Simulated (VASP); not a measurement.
# TaW30 (a cell with a defect) in VASP: further runs

TaW30 (a cell with a defect) is run at these levels: PBE; tasks: single point.

All numbers are computed with VASP 6.6.1; they aren't measurements. Logs are shortened: lines on timing, memory, paths and dates and some standing lists are left out, and cuts for length are marked.

## 1. The cell of the first run

The cell holds a defect, 31 atoms: a = 9.006 Å, b = 9.006 Å, c = 9.006 Å, α = 60.00°, β = 60.00°, γ = 60.00°.

## 2. Single point, PBE

The input, INCAR:

```
SYSTEM = TaW30
  PREC = Accurate
  ENCUT = 400
  EDIFF = 1E-6
  ISMEAR = 1
  SIGMA = 0.1
  LREAL = Auto
  LASPH = .TRUE.
  NELM = 120
  ALGO = Normal
  ISIF = 2
  LWAVE = .FALSE.
  LCHARG = .FALSE.
  GGA = PE
  NBANDS = 236
  GGA_COMPAT = .FALSE.
```

The input, KPOINTS:

```
Automatic mesh
0
G
  1 1 1
  0 0 0
```

The input, POSCAR:

```
TaW30
1.0
    0.0000000000      6.3684112200      6.3684112200
    6.3684112200      0.0000000000      6.3684112200
    6.3684112200      6.3684112200      0.0000000000
W Ta
30 1
Direct
   -0.0000731821     -0.0006422803     -0.0001034225
    0.1237077542      0.1232520520      0.1237391493
    0.2491730633      0.2486478186      0.2491765746
   -0.0002420510     -0.0007117152      0.4997771472
    0.1237748488      0.1231807830      0.6285793323
    0.2502900189      0.2497592963      0.7514636157
    0.3770658620      0.3764746788      0.8678913255
   -0.0001995999      0.4992800378     -0.0002017662
    0.1237632159      0.6280427633      0.1237212401
    0.2503054639      0.7509611481      0.2502597626
    0.3770206433      0.8674062794      0.3769750544
   -0.0016230703      0.4998312738      0.5002659689
    0.1309643447      0.6225356081      0.6230454976
    0.2512921221      0.7481120253      0.7485952016
    0.3708270284      0.8754634834      0.8760014516
    0.4998022154     -0.0007077418     -0.0002729001
    0.6286079011      0.1232000653      0.1237860488
    0.7514941486      0.2497625086      0.2502590954
    0.8679188651      0.3764630943      0.3770360096
    0.5003694565     -0.0021726605      0.5003730739
    0.6231039599      0.1303466493      0.6230316780
    0.7486690461      0.2507097505      0.7486579724
    0.8760159388      0.3702818222      0.8759696005
    0.5002917649      0.4998495603     -0.0016132784
    0.6230793700      0.6225399147      0.1309233049
    0.7486362812      0.7481059437      0.2512710772
    0.8760377608      0.8754534746      0.3707992595
    0.6224227154      0.6219508541      0.6224626494
    0.7495997758      0.7490443514      0.7495829793
    0.8764292879      0.8758782976      0.8764315072
    0.3788019560      0.3782581607      0.3788026088
```

Potentials or basis: VASP PAW PBE potentials, release 64 (W_sv, Ta_pv).

Command:

```sh
$ cat potpaw_PBE.64/W_sv/POTCAR potpaw_PBE.64/Ta_pv/POTCAR > POTCAR
$ mpirun -np 1 vasp_gam > vasp.out
```

OUTCAR:

```text
SYSTEM = TaW30
   PREC = Accurate
   ENCUT = 400
   EDIFF = 1E-6
   ISMEAR = 1
   LREAL = Auto
   LASPH = .TRUE.
   NELM = 120
   ISIF = 2
   GGA = PE

 ion  position               nearest neighbor table
   1  1.000  0.999  1.000-  30 2.72  15 2.73  27 2.73  23 2.73   9 2.73   5 2.73  17 2.73   2 2.73
                            10 3.19   6 3.19  18 3.19  22 3.20  26 3.20  14 3.20
   2  0.124  0.123  0.124-   1 2.73  18 2.74   6 2.74  10 2.74   8 2.77   4 2.77  16 2.77   3 2.77
                            23 3.16  27 3.16  15 3.16  19 3.23  11 3.23   7 3.23
   3  0.249  0.249  0.249-   2 2.77   9 2.79   5 2.79  17 2.79  11 2.80  19 2.80   7 2.80  31 2.86
                             8 3.18   4 3.18  16 3.18  12 3.20  24 3.20  20 3.20
   4  1.000  0.999  0.500-   2 2.77  27 2.77  30 2.77  21 2.77   5 2.77  13 2.77  19 2.77  11 2.77
                            18 3.17  10 3.17   3 3.18  22 3.19  14 3.19  29 3.19
   5  0.124  0.123  0.629-   1 2.73  14 2.76  22 2.76   6 2.76  20 2.77  12 2.77   4 2.77   3 2.79
                            15 3.15  23 3.15  30 3.15  11 3.23  19 3.23  31 3.25
   6  0.250  0.250  0.751-   7 2.72   2 2.74  31 2.74  13 2.74  21 2.74  23 2.75  15 2.75   5 2.76
                            16 3.17   8 3.17   1 3.19  20 3.20  12 3.20
   7  0.377  0.376  0.868-   6 2.72  22 2.73  14 2.73  24 2.77  16 2.77   8 2.77   3 2.80  28 3.13
                            13 3.13  21 3.13   2 3.23   9 3.23  17 3.23
   8  1.000  0.499  1.000-   2 2.77  30 2.77  23 2.77   9 2.77  25 2.77  13 2.77  19 2.77   7 2.77
                            18 3.17   6 3.17   3 3.18  26 3.19  14 3.19  29 3.19
   9  0.124  0.628  0.124-   1 2.73  14 2.76  26 2.76  10 2.77  24 2.77  12 2.77   8 2.77   3 2.79
[... 31 lines left out ...]
  25  0.623  0.623  0.131-  26 2.73  10 2.74  18 2.74   8 2.77  16 2.77  24 2.78  29 2.80  31 3.11
                            11 3.13  19 3.13  30 3.23  15 3.23  23 3.23
  26  0.749  0.748  0.251-  28 2.73  25 2.73  11 2.73  19 2.73  27 2.75  30 2.76  17 2.76   9 2.76
                            12 3.18  20 3.18   8 3.19  16 3.19   1 3.20
  27  0.876  0.875  0.371-   1 2.73  10 2.75  26 2.75  18 2.75  12 2.76  20 2.76   4 2.77  29 2.79
                            17 3.15   9 3.15   2 3.16  28 3.23  21 3.23  13 3.23
  28  0.622  0.622  0.622-  14 2.73  26 2.73  22 2.73  20 2.76  24 2.76  12 2.77  29 2.80   7 3.13
                            11 3.13  19 3.13  15 3.23  23 3.23  27 3.23
  29  0.750  0.749  0.750-  23 2.79  15 2.79  27 2.79  30 2.80  21 2.80  25 2.80  13 2.80  28 2.80
                            20 3.17  24 3.17  12 3.17  16 3.19   4 3.19   8 3.19
  30  0.876  0.876  0.876-   1 2.72  22 2.76  26 2.76  14 2.76   8 2.77  16 2.77   4 2.77  29 2.80
                             9 3.15   5 3.15  17 3.15  25 3.23  21 3.23  13 3.23
  31  0.379  0.378  0.379-   6 2.74  18 2.74  10 2.74  24 2.80  12 2.80  20 2.80   3 2.86  13 3.11
                            21 3.11  25 3.11  17 3.25   5 3.25   9 3.25

  LATTYP: Found a face centered cubic cell.
 ALAT       =    12.7368224400

  Lattice vectors:

 A1 = (   0.0000000000,   6.3684112200,   6.3684112200)
 A2 = (   6.3684112200,   0.0000000000,   6.3684112200)
 A3 = (   6.3684112200,   6.3684112200,   0.0000000000)

Analysis of symmetry for initial positions (statically):
=====================================================================
 Subroutine PRICEL returns:
 Original cell was already a primitive cell.

 Routine SETGRP: Setting up the symmetry group for a
 face centered cubic supercell.

 Subroutine GETGRP returns: Found  1 space group operations
 (whereof  1 operations were pure point group operations)
 out of a pool of 48 trial point group operations.

The static configuration has the point symmetry C_1 .

Analysis of symmetry for dynamics (positions and initial velocities):
=====================================================================
 Subroutine PRICEL returns:
 Original cell was already a primitive cell.

 Routine SETGRP: Setting up the symmetry group for a
 face centered cubic supercell.

 Subroutine GETGRP returns: Found  1 space group operations
 (whereof  1 operations were pure point group operations)
 out of a pool of 48 trial point group operations.

The dynamic configuration has the point symmetry C_1 .

 Subroutine INISYM returns: Found  1 space group operations
 (whereof  1 operations are pure point group operations),
 and found     1 'primitive' translations

----------------------------------------------------------------------------------------

                                     Primitive cell

  volume of cell :     516.5630

  direct lattice vectors                    reciprocal lattice vectors
[... 75 lines left out ...]

 KPOINTS: Automatic mesh

Automatic generation of k-mesh.
 Grid dimensions read from file:
 generate k-points for:    1    1    1

 Generating k-lattice:

  Cartesian coordinates                     Fractional coordinates (reciprocal lattice)
    -0.078512518  0.078512518  0.078512518     1.000000000  0.000000000  0.000000000
     0.078512518 -0.078512518  0.078512518     0.000000000  1.000000000  0.000000000
     0.078512518  0.078512518 -0.078512518     0.000000000  0.000000000  1.000000000

  Length of vectors
     0.135987670  0.135987670  0.135987670

  Shift w.r.t. Gamma in fractional coordinates (k-lattice)
     0.000000000  0.000000000  0.000000000

 Subroutine IBZKPT returns following result:
 ===========================================

 Found      1 irreducible k-points:

 Following reciprocal coordinates:
            Coordinates               Weight
  0.000000  0.000000  0.000000      1.000000
   k-points           NKPTS =      1   k-points in BZ     NKDIM =      1   number of bands    NBANDS=    236
   number of dos      NEDOS =    301   number of ions     NIONS =     31
   total plane-waves  NPLWV = 216000
   dimension x,y,z NGX =    60 NGY =   60 NGZ =   60
   dimension x,y,z NGXF=   120 NGYF=  120 NGZF=  120
   ions per type =              30   1
   NGX,Y,Z   is equivalent  to a cutoff of  11.08, 11.08, 11.08 a.u.
   NGXF,Y,Z  is equivalent  to a cutoff of  22.15, 22.15, 22.15 a.u.
 SYSTEM =  TaW30
   PREC   = accura    normal or accurate (medium, high low for compatibility)
   ISTART =      0    job   : 0-new  1-cont  2-samecut
   ICHARG =      2    charge: 1-file 2-atom 10-const
   ISPIN  =      1    spin polarized calculation?
   LNONCOLLINEAR =      F non collinear calculations
   LSORBIT =      F    spin-orbit coupling
   LASPH  =      T    aspherical Exc in radial PAW
   ENCUT  =  400.0 eV  29.40 Ry    5.42 a.u.  14.69 14.69 14.69*2*pi/ulx,y,z
   NELM   =    120;   NELMIN=  2; NELMDL= -5     # of ELM steps
   EDIFF  = 0.1E-05   stopping-criterion for ELM
   LREAL  =      T    real-space projection
   EDIFFG = 0.1E-04   stopping-criterion for IOM
   NSW    =      0    number of steps for IOM
   IBRION =     -1    ionic relax: 0-MD 1-quasi-New 2-CG
   NFREE  =      0    steps in history (QN), initial steepest desc. (CG)
   ISIF   =      2    stress and relaxation
   ISYM   =      2    0-nonsym 1-usesym 2-fastsym
   POTIM  = 0.5000    time-step for ionic-motion
   TEBEG  =    0.0;   TEEND  =   0.0 temperature during run
   PSTRESS=    0.0 pullay stress
   NELECT =     431.0000    total number of electrons
   NUPDOWN=      -1.0000    fix difference up-down
   EMIN   =  10.00;   EMAX   =-10.00  energy-range for DOS
   EFERMI =   0.00;   METHOD = LEGACY
   ISMEAR =     1;   SIGMA  =   0.10  broadening in eV -4-tet -1-fermi 0-gaus
   EFERMI_NEDOS =   21; number of points for ismear=-14 and -15
   IALGO  =     38    algorithm
   IMIX   =      4    mixing-type and parameters
     AMIX     =   0.40;   BMIX     =  1.00
     AMIX_MAG =   1.60;   BMIX_MAG =  1.00
  volume/ion in A,a.u.               =      16.66       112.45
  Fermi-wavevector in a.u.,A,eV,Ry     =   1.541202  2.912449 32.317957  2.375303
  Thomas-Fermi vector in A             =   2.647181
   LORBIT       =      0    0 simple, 1 ext, 2 COOP (PROOUT), +10 PAW based schemes
   GGA     = PE    functional components
   LHFCALC =     F    Hartree Fock is set to
   AEXX    =    0.0000 exact exchange contribution
   IVDW    =     0    specifies the selected vdW correction
   LEPSILON=     F    determine dielectric tensor
   LRPA    =     F    only Hartree local field effects (RPA)
 non-spin polarized calculation
 Methfessel and Paxton  Order N= 1 SIGMA  =   0.10
  energy-cutoff  :      400.00
  volume of cell :      516.56
 maximum number of plane-waves:      4689
 NGX is ok and might be reduce to    60
   NGX = 29   NGY = 29   NGZ = 29

 number of electron     431.0000065 magnetization

 Free energy of the ion-electron system (eV)
  ---------------------------------------------------
  ext. energy  EPLUGINS =         0.00000000
  ---------------------------------------------------
  free energy    TOTEN  =      -405.99224379 eV

  energy without entropy =     -405.99279854  energy(sigma->0) =     -405.99242871

 E-fermi :  10.3737     XC(G=0): -13.2765

 val. band max:       10.3550892804   @ k =   0.0000   0.0000   0.0000
 cond. band min:      11.2072020141   @ k =   0.0000   0.0000   0.0000
 fundamental gap:      0.8521127337
 Fermi energy:        10.3736716090

 k-point     1 :       0.0000    0.0000    0.0000
  band No.  band energies     occupation
      1     -63.6330      2.00000
      2     -63.4635      2.00000
      3     -63.4249      2.00000
      4     -63.3934      2.00000
      5     -63.3845      2.00000
      6     -63.3845      2.00000
[... 219 lines left out ...]
    226      12.1446     -0.00000
    227      12.1446     -0.00000
 [bands above 227 left out]

------------------------ aborting loop because EDIFF is reached ----------------------------------------

  FORCE on cell =-STRESS in cart. coord.  units (eV):
  Direction    XX          YY          ZZ          XY          YZ          ZX
  --------------------------------------------------------------------------------------
  -------------------------------------------------------------------------------------
  Total      -42.3961013    -42.3594939    -42.3745786     -0.4205714     -0.4214639     -0.4312010
  in kB     -131.4962027   -131.3826609   -131.4294476     -1.3044487     -1.3072170     -1.3374178
  external PRESSURE =    -131.4361037 kB  Pullay stress =       0.0000000 kB

 VOLUME and BASIS-vectors are now :
 -----------------------------------------------------------------------------
  energy-cutoff  :      400.00
  volume of cell :      516.56
      direct lattice vectors                 reciprocal lattice vectors
     0.000000000  6.368411220  6.368411220    -0.078512518  0.078512518  0.078512518
     6.368411220  0.000000000  6.368411220     0.078512518 -0.078512518  0.078512518
     6.368411220  6.368411220  0.000000000     0.078512518  0.078512518 -0.078512518

 POSITION                                       TOTAL-FORCE (eV/Angst)
 -----------------------------------------------------------------------------------
     12.73207     12.73570     12.73227         0.003098      0.001082      0.001874
      1.57294      1.57584      1.57274         0.000485      0.004804      0.006023
      3.17035      3.17370      3.17033        -0.002597      0.001203     -0.000294
      9.54667      9.54966     12.73075        -0.000401      0.003494      0.008059
      4.78752      4.79130      1.57272         0.001065     -0.003732      0.002879
      6.37620      6.37958      3.18452         0.000157      0.000176      0.005163
[... 23 lines left out ...]
     11.15943     11.16294     11.15942        -0.007863     -0.010979     -0.006525
      4.82127      4.82474      4.82127         0.005556      0.002797      0.005384
 -----------------------------------------------------------------------------------
    total drift:                               -0.004153     -0.003621     -0.002501

  FREE ENERGIE OF THE ION-ELECTRON SYSTEM (eV)
  ---------------------------------------------------
  free  energy   TOTEN  =      -405.9922437917 eV

  energy  without entropy=     -405.9927985383  energy(sigma->0) =     -405.99242871
```

It took 8.1 min on 1 thread of Intel Xeon 8259CL, shared host; peak memory 0.47 GiB.

Results:

```yaml
Free_energy: -405.9922 eV
Pressure: -13.1 GPa
Largest_force: 0.021 eV/Å
Band_gap_on_the_k_mesh: zero (an odd number of electrons rules out a gap without spin polarisation)
```

Forces on the atoms (eV/Å):
```
W    0.003  0.001  0.002
W    0.000  0.005  0.006
W   -0.003  0.001  0.000
W    0.000  0.003  0.008
W    0.001 -0.004  0.003
W    0.000  0.000  0.005
W   -0.006 -0.009  0.000
W   -0.003  0.007 -0.001
W   -0.003  0.003 -0.003
W   -0.001  0.006 -0.003
W   -0.008  0.002 -0.009
W    0.005  0.004 -0.004
W   -0.014  0.008  0.007
W    0.010  0.002 -0.001
W   -0.006  0.002  0.004
W    0.010  0.003  0.000
W   -0.001 -0.007 -0.001
W    0.006 -0.001 -0.001
W    0.002 -0.009 -0.006
W   -0.001  0.000  0.000
W    0.013 -0.012  0.010
W    0.001  0.003  0.000
W    0.006 -0.006  0.004
W   -0.006  0.002  0.005
W    0.007  0.008 -0.014
W    0.001  0.001  0.008
W    0.004  0.002 -0.006
W   -0.011 -0.007 -0.007
W   -0.004  0.000 -0.003
W   -0.008 -0.011 -0.007
Ta   0.006  0.003  0.005
```

Stress tensor (GPa, compression positive):
```
-13.15  -0.13  -0.13
 -0.13 -13.14  -0.13
 -0.13  -0.13 -13.14
```

Levels at points of the mesh, in eV from the Fermi level:
| k point | band 214 | band 215 | band 216 | band 217 | band 218 | band 219 |
| --- | --- | --- | --- | --- | --- | --- |
| (0.00, 0.00, 0.00) | -0.05 | -0.05 | -0.02 | 0.83 | 0.83 | 0.86 |

Caveat: the k points lie up to 0.85 Å⁻¹ apart, too coarse for converged energies and pressures of a metal; spin-orbit coupling is left out, which moves the levels of the heavy elements.

## 3. Single point, PBE

The input, INCAR:

```
ALGO     = Normal         # electronic algorithm
EDIFF    = 1E-6           # SCF threshold, eV
ENCUT    = 400            # plane-wave cutoff, eV
GGA      = PE             # functional
GGA_COMPAT= F            
ISIF     = 2              # what is computed and relaxed
ISMEAR   = 1              # smearing method
LASPH    = T              # aspherical terms in the spheres
LCHARG   = F              # write CHGCAR
LREAL    = Auto         
LWAVE    = F              # write WAVECAR
NBANDS   = 236            # bands
NELM     = 120            # most SCF steps
PREC     = Accurate       # precision mode
SIGMA    = 0.1            # smearing width, eV
```

The input, KPOINTS:

```
k-points
0
Gamma
  1 1 1
```

The input, POSCAR:

```
TaW30
1.0
    0.0000000000      6.3684112200      6.3684112200
    6.3684112200      0.0000000000      6.3684112200
    6.3684112200      6.3684112200      0.0000000000
W Ta
30 1
Direct
   -0.0016114308     -0.0018050400     -0.0016443806
    0.1251993574      0.1250263493      0.1251933269
    0.2523482436      0.2521804897      0.2523483990
   -0.0012106482     -0.0013725839      0.5038878676
    0.1260973884      0.1259325476      0.6235096043
    0.2517554831      0.2515864992      0.7436925551
    0.3744436616      0.3742075676      0.8764571190
   -0.0012004709      0.5036955955     -0.0012016179
    0.1261104579      0.6233129200      0.1261047860
    0.2517803115      0.7435080743      0.2517634514
    0.3744100439      0.8762731181      0.3744018437
    0.0067825896      0.4975979331      0.4977716587
    0.1233368876      0.6242631077      0.6244435856
    0.2460493210      0.7508709790      0.7510540890
    0.3750119876      0.8747446388      0.8749633758
    0.5038937045     -0.0013763052     -0.0012184612
    0.6235123006      0.1259373668      0.1260909773
    0.7437132426      0.2515861343      0.2517429246
    0.8764517600      0.3742158988      0.3744388488
    0.4977744243      0.0066157228      0.4977726528
    0.6244509389      0.1231391751      0.6244358895
    0.7510528141      0.2458680090      0.7510637669
    0.8749378755      0.3748368086      0.8749280097
    0.4977623069      0.4975893298      0.0068083060
    0.6244561039      0.6242571006      0.1233373916
    0.7510577121      0.7508930728      0.2460584555
    0.8749837278      0.8747573403      0.3749866418
    0.6255266468      0.6253599756      0.6255381086
    0.7510450054      0.7508604638      0.7510334653
    0.8748356168      0.8746620450      0.8748268128
    0.4960674349      0.4958685151      0.4960721929
```

Potentials or basis: VASP PAW PBE potentials, release 64 (W_sv, Ta_pv).

Command:

```sh
$ cat potpaw_PBE.64/W_sv/POTCAR potpaw_PBE.64/Ta_pv/POTCAR > POTCAR
$ mpirun -np 1 vasp_gam > vasp.out
```

It took 8 min on 1 thread of Intel Xeon 8259CL, shared host; peak memory 0.49 GiB.

It converged, with:

```
Free energy            : -405.9935 eV
Pressure               : -13.1 GPa
Largest force          : 0.033 eV/Å
Band gap on the k mesh : zero (an odd number of electrons rules out a gap without spin polarisation)
```

Forces in eV/Å, atoms in the order of the input:
```
W    0.005  0.004  0.003
W   -0.004 -0.002 -0.003
W    0.003  0.007  0.003
W   -0.004 -0.001 -0.006
W    0.000  0.003 -0.005
W   -0.003 -0.002  0.002
W   -0.006 -0.011  0.005
W    0.000 -0.006  0.000
W    0.004 -0.005  0.003
W   -0.002  0.000 -0.003
W   -0.006  0.007 -0.006
W   -0.012  0.009  0.008
W    0.006  0.005  0.007
W   -0.007  0.010  0.011
W    0.002 -0.003 -0.002
W   -0.006  0.000 -0.004
W   -0.005  0.004  0.001
W    0.002 -0.003 -0.005
W    0.006 -0.010 -0.006
W    0.007 -0.011  0.007
W    0.007  0.005  0.007
W    0.009 -0.009  0.011
W   -0.002  0.004 -0.003
W    0.007  0.008 -0.010
W    0.007  0.005  0.007
W    0.007  0.008 -0.009
W   -0.001 -0.002  0.000
W    0.012  0.011  0.012
W   -0.011 -0.009 -0.011
W    0.005  0.005  0.004
Ta  -0.020 -0.019 -0.019
```

Stress tensor (GPa, compression positive):
```
-13.14  -0.13  -0.13
 -0.13 -13.14  -0.13
 -0.13  -0.13 -13.14
```

Levels at points of the mesh, in eV from the Fermi level:
| k point | band 214 | band 215 | band 216 | band 217 | band 218 | band 219 |
| --- | --- | --- | --- | --- | --- | --- |
| (0.00, 0.00, 0.00) | -0.05 | -0.05 | -0.02 | 0.83 | 0.83 | 0.87 |

Caveat: the k points lie up to 0.85 Å⁻¹ apart, too coarse for converged energies and pressures of a metal; spin-orbit coupling is left out, which moves the levels of the heavy elements.

[end of part 1 of 3]
